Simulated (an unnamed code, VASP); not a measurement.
Si2B: VASP beside the unnamed code

```
CELL_PARAMETERS angstrom
3.18933 0.00000 0.00000
-1.59466 2.76204 0.00000
0.00000 0.00000 4.07949
ATOMIC_POSITIONS crystal
Si 0.33333 0.66667 0.25828
Si 0.66667 0.33333 0.74172
B 0.00000 0.00000 0.00000
```

Alike in both runs: functional PBE; k mesh 6 × 6 × 4; occupations gaussian, width 0.1 eV; no spin polarisation.

The unnamed code relaxed the structure, and its values are those at the end. VASP's run is a single point on that final structure, the one shown.

|  | VASP | unnamed code |
| --- | --- | --- |
| version | VASP 6.6.1 | unnamed code |
| potentials or method | VASP PAW PBE potentials, release 64 (Si, B) | scalar-relativistic, plane waves, PAW |
| plane-wave cutoff (eV) | 520 | 420 |
| valence electrons in the cell | 11 | 11 |

```tsv
	VASP	unnamed code	unnamed code less VASP
gap on the k mesh at the Fermi level (eV)	none	none	-
pressure (GPa)	0.0	0.0	+0.06
rms of the force components (eV/Å)	0.007	0.001	-0.0059
```

A gap of «none» marks a metal or a gap that the smearing closes.

The k mesh is coarse, so the values compare programs but aren't converged.

Cost of the runs:

- unnamed code: 7.5 s of wall time on 1 thread of an Arm Neoverse V2, started by `dft run input.yaml --threads 1 --pin off --max-ram 2048MiB --backend cpu --events-out ev --progress --plain --runs-dir out`.

Each time is that of a single run on a host shared with other jobs, which can slow it. The unnamed code's time covers its whole relaxation, of 12 steps. The unnamed code was a development build. These times show the scale of the cost.
